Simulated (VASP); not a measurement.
FeNi2I6: single point with PBEsol

FeNi2I6:

```
CELL_PARAMETERS angstrom
10.17075 0.00000 0.00000
-5.08538 8.80813 0.00000
0.00000 0.00000 4.31487
ATOMIC_POSITIONS crystal
I 0.25310 0.00000 0.50000
I 0.74690 0.74690 0.50000
I 0.00000 0.25310 0.50000
I 0.60350 0.00000 0.00000
I 0.39650 0.39650 0.00000
I 0.00000 0.60350 0.00000
Ni 0.33330 0.66670 0.50000
Ni 0.66670 0.33330 0.50000
Fe 0.00000 0.00000 0.00000
```

```yaml
Program: VASP 6.6.1
Task: single point
Functional: PBEsol
Potentials_or_basis: VASP PAW PBE potentials, release 64 (I, Ni, Fe)
Cutoff: 520 eV
k_mesh: 4 × 4 × 8
Occupations: fermi-dirac, width 0.1 eV
Spin: no spin polarisation
```

The pressure is -6.8 GPa. The largest force is 0.996 eV/Å and the band gap on the k mesh is zero (bands 35 and 36 overlap by 0.07 eV).

Forces in eV/Å, atoms in the order of the input:
```
I   -0.995  0.000  0.000
I    0.498  0.862  0.000
I    0.497 -0.862  0.000
I   -0.388  0.000  0.000
I    0.194  0.336  0.000
I    0.195 -0.336  0.000
Ni  -0.001  0.000  0.000
Ni   0.001 -0.001  0.000
Fe   0.000  0.000  0.000
```

Stress tensor (GPa, compression positive):
```
-7.09  0.00  0.00
 0.00 -7.09  0.00
 0.00  0.00 -6.13
```

Levels at points of the mesh, in eV from the Fermi level:
| k point | band 32 | band 33 | band 34 | band 35 | band 36 | band 37 | band 38 | band 39 | band 40 | band 41 |
| --- | --- | --- | --- | --- | --- | --- | --- | --- | --- | --- |
| (0.00, 0.00, 0.00) | -0.13 | -0.07 | -0.07 | -0.04 | -0.03 | -0.03 | 0.10 | 0.10 | 0.36 | 1.87 |
| (0.50, 0.00, 0.00) | -0.17 | -0.08 | -0.06 | -0.01 | 0.00 | 0.02 | 0.13 | 0.17 | 1.31 | 1.48 |
| (0.50, 0.50, 0.00) | -0.17 | -0.08 | -0.06 | -0.01 | 0.01 | 0.02 | 0.13 | 0.17 | 1.31 | 1.48 |
| (0.00, 0.00, 0.50) | -0.17 | -0.15 | -0.09 | -0.09 | 0.11 | 0.11 | 0.20 | 0.20 | 1.28 | 1.92 |
| (0.50, 0.00, 0.50) | -0.21 | -0.18 | -0.15 | -0.09 | -0.07 | -0.01 | 0.12 | 0.14 | 1.24 | 1.61 |
| (0.50, 0.50, 0.50) | -0.21 | -0.18 | -0.15 | -0.09 | -0.07 | -0.01 | 0.12 | 0.14 | 1.24 | 1.61 |

Wall time 27 min on 1 thread of Intel(R) Xeon(R) Platinum 8259CL CPU @ 2.50GHz (Skylake/Cascade Lake), on a shared host, peak memory 0.84 GiB.

Caveat: the cell stands under tension; the PAW data sets were made with another functional, which shifts forces and pressure a little; spin-orbit coupling is left out, which moves the levels of the heavy elements; the run has no spin polarisation; semilocal functionals often make such compounds metallic where correlation or magnetic order opens a gap, which also shifts bond lengths. Spin polarisation is off, so any magnetic state and its effect on volume and gap are missing.
